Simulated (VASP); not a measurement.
# Pb4Se3S (P4mm) in VASP: a series of runs

The runs below take Pb4Se3S through single point, with PBEsol.

Everything below comes from runs of VASP 6.6.1. Logs are shortened: lines on timing, memory, paths and dates and some standing lists are left out, and cuts for length are marked.

### Step 1. The cell of the first run

The structure is tetragonal, space group P4mm (No. 99). The conventional cell has a = 4.172 Å, b = 4.172 Å, c = 12.178 Å, α = 90.00°, β = 90.00°, γ = 90.00°. Within 3.9 Å of S (site symmetry 4mm) lie 6 Pb at 2.95 to 3.01 Å. Se (site symmetry 4mm) has 6 Pb at 2.95 to 3.15 Å within 3.9 Å. Se (site symmetry 4mm) has 6 Pb at 2.95 to 3.07 Å within 3.9 Å. Within 3.9 Å of Se (site symmetry 4mm) lie 6 Pb at 2.95 to 3.05 Å. Pb (site symmetry 4mm) has 4 S at 2.95 Å and 2 Se at 3.01 to 3.05 Å within 3.9 Å. Within 3.9 Å of Pb (site symmetry 4mm) lie 6 Se at 2.95 to 3.07 Å. Within 3.9 Å of Pb (site symmetry 4mm) lie 1 S at 2.95 Å and 5 Se at 2.95 to 3.15 Å. Within 3.9 Å of Pb (site symmetry 4mm) lie 5 Se at 2.95 to 3.07 Å and 1 S at 3.01 Å.

### Step 2. Single point, PBEsol

The input, INCAR:

```
SYSTEM = Pb4Se3S
  ALGO = Normal
  EDIFF = 1E-6
  ENCUT = 400
  GGA = PS
  GGA_COMPAT = .FALSE.
  ISIF = 2
  ISMEAR = -1
  LASPH = .TRUE.
  LCHARG = .FALSE.
  LREAL = .FALSE.
  LWAVE = .FALSE.
  NBANDS = 50
  NELM = 120
  PREC = Accurate
  SIGMA = 0.05
```

The input, KPOINTS:

```
k-points
0
G
  6 6 2
  0 0 0
```

The input, POSCAR:

```
Pb4Se3S
1.0
    2.9500000000      2.9500000000      0.0000000000
   -2.9500000000      2.9500000000      0.0000000000
    0.0000000000      0.0000000000     12.1779663758
S Se Pb
1 3 4
Direct
    0.5000000000      0.5000000000      0.9973100000
    0.5000000000      0.5000000000      0.4977030000
    0.0000000000      0.0000000000      0.2417160000
    0.0000000000      0.0000000000      0.7434120000
    0.0000000000      0.0000000000      0.9941630000
    0.0000000000      0.0000000000      0.4938890000
    0.5000000000      0.5000000000      0.2392310000
    0.5000000000      0.5000000000      0.7499810000
```

Potentials or basis: VASP PAW PBE potentials, release 64 (S, Se, Pb_d).

Run with:

```bash
$ cat potpaw_PBE.64/S/POTCAR potpaw_PBE.64/Se/POTCAR potpaw_PBE.64/Pb_d/POTCAR > POTCAR
$ mpirun -np 1 vasp_std > vasp.out
```

OUTCAR:

```text
SYSTEM = Pb4Se3S
   EDIFF = 1E-6
   ENCUT = 400
   GGA = PS
   ISIF = 2
   ISMEAR = -1
   LASPH = .TRUE.
   LREAL = .FALSE.
   NELM = 120
   PREC = Accurate

 ion  position               nearest neighbor table
   1  0.500  0.500  0.997-   7 2.95   5 2.95   5 2.95   5 2.95   5 2.95   8 3.01
   2  0.500  0.500  0.498-   6 2.95   6 2.95   6 2.95   6 2.95   8 3.07   7 3.15
   3  0.000  0.000  0.242-   7 2.95   7 2.95   7 2.95   7 2.95   5 3.01   6 3.07
   4  0.000  0.000  0.743-   8 2.95   8 2.95   8 2.95   8 2.95   6 3.04   5 3.05
   5  0.000  0.000  0.994-   1 2.95   1 2.95   1 2.95   1 2.95   3 3.01   4 3.05
   6  0.000  0.000  0.494-   2 2.95   2 2.95   2 2.95   2 2.95   4 3.04   3 3.07
   7  0.500  0.500  0.239-   1 2.95   3 2.95   3 2.95   3 2.95   3 2.95   2 3.15
   8  0.500  0.500  0.750-   4 2.95   4 2.95   4 2.95   4 2.95   1 3.01   2 3.07

  LATTYP: Found a simple tetragonal cell.
 ALAT       =     4.1719300090
 C/A-ratio  =     2.9190246120

  Lattice vectors:

 A1 = (   2.9500000000,   2.9500000000,   0.0000000000)
 A2 = (  -2.9500000000,   2.9500000000,   0.0000000000)
 A3 = (   0.0000000000,   0.0000000000,  12.1779663758)

Analysis of symmetry for initial positions (statically):
=====================================================================
 Subroutine PRICEL returns:
 Original cell was already a primitive cell.

 Routine SETGRP: Setting up the symmetry group for a
 simple tetragonal supercell.

 Subroutine GETGRP returns: Found  8 space group operations
 (whereof  8 operations were pure point group operations)
 out of a pool of 16 trial point group operations.

The static configuration has the point symmetry C_4v.

Analysis of symmetry for dynamics (positions and initial velocities):
=====================================================================
 Subroutine PRICEL returns:
 Original cell was already a primitive cell.

 Routine SETGRP: Setting up the symmetry group for a
 simple tetragonal supercell.

 Subroutine GETGRP returns: Found  8 space group operations
 (whereof  8 operations were pure point group operations)
 out of a pool of 16 trial point group operations.

The dynamic configuration has the point symmetry C_4v.

 Subroutine INISYM returns: Found  8 space group operations
 (whereof  8 operations are pure point group operations),
 and found     1 'primitive' translations

----------------------------------------------------------------------------------------

                                     Primitive cell

  volume of cell :     211.9575

  direct lattice vectors                    reciprocal lattice vectors
     2.950000000  2.950000000  0.000000000     0.169491525  0.169491525  0.000000000
    -2.950000000  2.950000000  0.000000000    -0.169491525  0.169491525  0.000000000
     0.000000000  0.000000000 12.177966376     0.000000000  0.000000000  0.082115517

  length of vectors
     4.171930009  4.171930009 12.177966376     0.239697214  0.239697214  0.082115517

  position of ions in fractional coordinates (direct lattice)
     0.500000000  0.500000000  0.997310000
     0.500000000  0.500000000  0.497703000
     0.000000000  0.000000000  0.241716000
     0.000000000  0.000000000  0.743412000
     0.000000000  0.000000000  0.994163000
     0.000000000  0.000000000  0.493889000
     0.500000000  0.500000000  0.239231000
     0.500000000  0.500000000  0.749981000

  ion indices of the primitive-cell ions
   primitive index   ion index
                 1           1
                 2           2
                 3           3
                 4           4
                 5           5
                 6           6
                 7           7
                 8           8

----------------------------------------------------------------------------------------

 KPOINTS: k-points

Automatic generation of k-mesh.
 Grid dimensions read from file:
 generate k-points for:    6    6    2

 Generating k-lattice:

  Cartesian coordinates                     Fractional coordinates (reciprocal lattice)
     0.028248588  0.028248588  0.000000000     0.166666667  0.000000000  0.000000000
    -0.028248588  0.028248588  0.000000000     0.000000000  0.166666667  0.000000000
     0.000000000  0.000000000  0.041057758     0.000000000  0.000000000  0.500000000

  Length of vectors
     0.039949536  0.039949536  0.041057758

  Shift w.r.t. Gamma in fractional coordinates (k-lattice)
     0.000000000  0.000000000  0.000000000

 Subroutine IBZKPT returns following result:
 ===========================================

 Found     20 irreducible k-points:

 Following reciprocal coordinates:
            Coordinates               Weight
  0.000000  0.000000  0.000000      1.000000
  0.166667  0.000000  0.000000      4.000000
  0.333333  0.000000  0.000000      4.000000
  0.500000  0.000000  0.000000      2.000000
  0.166667  0.166667  0.000000      4.000000
  0.333333  0.166667  0.000000      8.000000
[... 12 lines left out ...]
  0.500000  0.333333  0.500000      4.000000
  0.500000  0.500000  0.500000      1.000000
   k-points           NKPTS =     20   k-points in BZ     NKDIM =     20   number of bands    NBANDS=     50
   number of dos      NEDOS =    301   number of ions     NIONS =      8
   total plane-waves  NPLWV =  62720
   dimension x,y,z NGX =    28 NGY =   28 NGZ =   80
   dimension x,y,z NGXF=    56 NGYF=   56 NGZF=  160
   ions per type =               1   3   4
   NGX,Y,Z   is equivalent  to a cutoff of  11.16, 11.16, 10.92 a.u.
   NGXF,Y,Z  is equivalent  to a cutoff of  22.32, 22.32, 21.84 a.u.
 SYSTEM =  Pb4Se3S
   PREC   = accura    normal or accurate (medium, high low for compatibility)
   ISTART =      0    job   : 0-new  1-cont  2-samecut
   ICHARG =      2    charge: 1-file 2-atom 10-const
   ISPIN  =      1    spin polarized calculation?
   LNONCOLLINEAR =      F non collinear calculations
   LSORBIT =      F    spin-orbit coupling
   LASPH  =      T    aspherical Exc in radial PAW
   ENCUT  =  400.0 eV  29.40 Ry    5.42 a.u.   6.80  6.80 19.86*2*pi/ulx,y,z
   NELM   =    120;   NELMIN=  2; NELMDL= -5     # of ELM steps
   EDIFF  = 0.1E-05   stopping-criterion for ELM
   LREAL  =      F    real-space projection
   EDIFFG = 0.1E-04   stopping-criterion for IOM
   NSW    =      0    number of steps for IOM
   IBRION =     -1    ionic relax: 0-MD 1-quasi-New 2-CG
   NFREE  =      0    steps in history (QN), initial steepest desc. (CG)
   ISIF   =      2    stress and relaxation
   ISYM   =      2    0-nonsym 1-usesym 2-fastsym
   POTIM  = 0.5000    time-step for ionic-motion
   TEBEG  =    0.0;   TEEND  =   0.0 temperature during run
   PSTRESS=    0.0 pullay stress
   NELECT =      80.0000    total number of electrons
   NUPDOWN=      -1.0000    fix difference up-down
   EMIN   =  10.00;   EMAX   =-10.00  energy-range for DOS
   EFERMI =   0.00;   METHOD = LEGACY
   ISMEAR =    -1;   SIGMA  =   0.05  broadening in eV -4-tet -1-fermi 0-gaus
   EFERMI_NEDOS =   21; number of points for ismear=-14 and -15
   IALGO  =     38    algorithm
   IMIX   =      4    mixing-type and parameters
     AMIX     =   0.40;   BMIX     =  1.00
     AMIX_MAG =   1.60;   BMIX_MAG =  1.00
  volume/ion in A,a.u.               =      26.49       178.79
  Fermi-wavevector in a.u.,A,eV,Ry     =   1.183101  2.235737 19.044462  1.399728
  Thomas-Fermi vector in A             =   2.319342
   LORBIT       =      0    0 simple, 1 ext, 2 COOP (PROOUT), +10 PAW based schemes
   GGA     = PS    functional components
   LHFCALC =     F    Hartree Fock is set to
   AEXX    =    0.0000 exact exchange contribution
   IVDW    =     0    specifies the selected vdW correction
   LEPSILON=     F    determine dielectric tensor
   LRPA    =     F    only Hartree local field effects (RPA)
 non-spin polarized calculation
  energy-cutoff  :      400.00
  volume of cell :      211.96
 maximum number of plane-waves:      3880
 NGX is ok and might be reduce to    28
   NGX = 13   NGY = 13   NGZ = 39

 number of electron      79.9999999 magnetization

 Free energy of the ion-electron system (eV)
  ---------------------------------------------------
  ext. energy  EPLUGINS =         0.00000000
  ---------------------------------------------------
  free energy    TOTEN  =       -35.99137949 eV

  energy without entropy =      -35.98663552  energy(sigma->0) =      -35.98900751

 E-fermi :   5.8937     XC(G=0): -10.0205

 val. band max:        5.8144682605   @ k =   0.5000   0.0000   0.0000
 cond. band min:       5.9676970704   @ k =   0.5000   0.0000   0.0000
 fundamental gap:      0.1532288099
 Fermi energy:         5.8936607359

 k-point     1 :       0.0000    0.0000    0.0000
  band No.  band energies     occupation
      1     -11.2330      2.00000
      2     -11.1241      2.00000
      3     -11.1178      2.00000
      4     -11.0982      2.00000
      5     -11.0723      2.00000
      6     -11.0723      2.00000
[... 42 lines left out ...]
     49      10.9861      0.00000
     50      11.0082      0.00000

 k-point     2 :       0.1667    0.0000    0.0000
  band No.  band energies     occupation
      1     -11.2101      2.00000
      2     -11.1097      2.00000
      3     -11.1062      2.00000
      4     -11.0878      2.00000
      5     -11.0753      2.00000
      6     -11.0731      2.00000
[... 42 lines left out ...]
     49       9.9085      0.00000
     50       9.9933      0.00000

 k-point     3 :       0.3333    0.0000    0.0000
  band No.  band energies     occupation
      1     -11.1616      2.00000
      2     -11.0952      2.00000
      3     -11.0866      2.00000
      4     -11.0857      2.00000
      5     -11.0831      2.00000
      6     -11.0765      2.00000
[... 890 lines left out ...]
     49      10.7456      0.00000
     50      10.8428      0.00000

 k-point    20 :       0.5000    0.5000    0.5000
  band No.  band energies     occupation
      1     -11.2469      2.00000
      2     -11.2222      2.00000
      3     -11.2124      2.00000
      4     -11.1618      2.00000
      5     -11.0937      2.00000
      6     -11.0937      2.00000
[... 42 lines left out ...]
     49      11.2685      0.00000
     50      11.2686      0.00000

------------------------ aborting loop because EDIFF is reached ----------------------------------------

  FORCE on cell =-STRESS in cart. coord.  units (eV):
  Direction    XX          YY          ZZ          XY          YZ          ZX
  --------------------------------------------------------------------------------------
  -------------------------------------------------------------------------------------
  Total        5.6063234      5.6063234     -0.0264822      0.0000000      0.0000000      0.0000000
  in kB       42.3779487     42.3779487     -0.2001780      0.0000000      0.0000000      0.0000000
  external PRESSURE =      28.1852398 kB  Pullay stress =       0.0000000 kB

 VOLUME and BASIS-vectors are now :
 -----------------------------------------------------------------------------
  energy-cutoff  :      400.00
  volume of cell :      211.96
      direct lattice vectors                 reciprocal lattice vectors
     2.950000000  2.950000000  0.000000000     0.169491525  0.169491525  0.000000000
    -2.950000000  2.950000000  0.000000000    -0.169491525  0.169491525  0.000000000
     0.000000000  0.000000000 12.177966376     0.000000000  0.000000000  0.082115517

 POSITION                                       TOTAL-FORCE (eV/Angst)
 -----------------------------------------------------------------------------------
      0.00000      2.95000     12.14521         0.000000      0.000000     -0.016367
      0.00000      2.95000      6.06101        -0.000000     -0.000000     -0.017714
      0.00000      0.00000      2.94361        -0.000000     -0.000000      0.025524
      0.00000      0.00000      9.05325        -0.000000     -0.000000      0.019995
      0.00000      0.00000     12.10688        -0.000000     -0.000000     -0.008667
      0.00000      0.00000      6.01456        -0.000000     -0.000000     -0.006957
      0.00000      2.95000      2.91335        -0.000000     -0.000000      0.001749
      0.00000      2.95000      9.13324        -0.000000     -0.000000      0.002438
 -----------------------------------------------------------------------------------
    total drift:                               -0.000000      0.000000     -0.000506

  FREE ENERGIE OF THE ION-ELECTRON SYSTEM (eV)
  ---------------------------------------------------
  free  energy   TOTEN  =       -35.9913794933 eV

  energy  without entropy=      -35.9866355202  energy(sigma->0) =      -35.98900751
```

It took 2.2 min on 1 thread of Intel Xeon 8481C, shared host; peak memory 0.3 GiB.

What came out:

* Free energy: -35.9914 eV
* Pressure: 2.8 GPa
* Largest force: 0.026 eV/Å
* Band gap on the k mesh: 0.15 eV

Forces on the atoms (eV/Å):
```
S    0.000  0.000 -0.016
Se   0.000  0.000 -0.018
Se   0.000  0.000  0.026
Se   0.000  0.000  0.020
Pb   0.000  0.000 -0.009
Pb   0.000  0.000 -0.007
Pb   0.000  0.000  0.002
Pb   0.000  0.000  0.002
```

Caveat: the PAW data sets were made with another functional, which shifts forces and pressure a little; spin-orbit coupling is left out, which moves the levels of the heavy elements.

### Step 3. Single point, PBEsol

This run uses another cell than the first one, of 26.81 Å³/atom.

The input, INCAR:

```
SYSTEM = Pb4Se3S
PREC = Accurate ; ENCUT = 400
EDIFF = 1E-6 ; ISMEAR = -1
SIGMA = 0.05 ; LREAL = .False.
LASPH = .True. ; NELM = 120
ALGO = Normal ; ISIF = 2
LWAVE = .False. ; LCHARG = .False.
GGA = PS ; NBANDS = 50
GGA_COMPAT = .False.
```

The input, KPOINTS:

```
Automatic mesh
0
Gamma
  6 6 2
  0 0 0
```

The input, POSCAR:

```
Pb4Se3S
1.0
    2.9500000000      2.9500000000      0.0000000000
   -2.9500000000      2.9500000000      0.0000000000
    0.0000000000      0.0000000000     12.3250000000
S Se Pb
1 3 4
Direct
    0.5000000000      0.5000000000      0.0000000000
    0.5000000000      0.5000000000      0.4929010000
    0.0000000000      0.0000000000      0.2393510000
    0.0000000000      0.0000000000      0.7464500000
    0.0000000000      0.0000000000      0.0000000000
    0.0000000000      0.0000000000      0.4929010000
    0.5000000000      0.5000000000      0.2393510000
    0.5000000000      0.5000000000      0.7464500000
```

Potentials or basis: VASP PAW PBE potentials, release 64 (S, Se, Pb_d).

Run with:

```bash
$ cat potpaw_PBE.64/S/POTCAR potpaw_PBE.64/Se/POTCAR potpaw_PBE.64/Pb_d/POTCAR > POTCAR
$ mpirun -np 1 vasp_std > vasp.out
```

It took 2.7 min on 1 thread of Intel Xeon 8481C, shared host; peak memory 0.31 GiB.

Results (log left out):

```
Free energy            : -35.9585 eV
Pressure               : 2.3 GPa
Largest force          : 0.254 eV/Å
Band gap on the k mesh : 0.12 eV
```

Forces in eV/Å, atoms in the order of the input:
```
S    0.000  0.000 -0.077
Se   0.000  0.000  0.102
Se   0.000  0.000  0.217
Se   0.000  0.000 -0.117
Pb   0.000  0.000 -0.254
Pb   0.000  0.000  0.089
Pb   0.000  0.000 -0.058
Pb   0.000  0.000  0.099
```

Stress tensor (GPa, compression positive):
```
 4.12  0.00  0.00
 0.00  4.12  0.00
 0.00  0.00 -1.35
```

Levels at points of the mesh, in eV from the valence-band top:
| k point | band 38 | band 39 | band 40 | band 41 | band 42 | band 43 |
| --- | --- | --- | --- | --- | --- | --- |
| (0.00, 0.00, 0.00) | -2.28 | -2.09 | -1.95 | 2.15 | 2.47 | 3.50 |
| (0.50, 0.00, 0.00) | -0.58 | -0.01 | 0.00 | 0.12 | 0.14 | 1.22 |
| (0.50, 0.50, 0.00) | -3.38 | -1.24 | -1.12 | 1.69 | 1.69 | 3.34 |
| (0.00, 0.00, 0.50) | -2.51 | -1.43 | -1.23 | 2.22 | 2.36 | 3.65 |
| (0.50, 0.00, 0.50) | -0.42 | -0.33 | -0.30 | 0.75 | 0.76 | 0.83 |
| (0.50, 0.50, 0.50) | -2.60 | -2.38 | -2.37 | 3.25 | 3.36 | 3.54 |

Caveat: the stress differs along the axes, from -1 to 4 GPa; the PAW data sets were made with another functional, which shifts forces and pressure a little; spin-orbit coupling is left out, which moves the levels of the heavy elements.
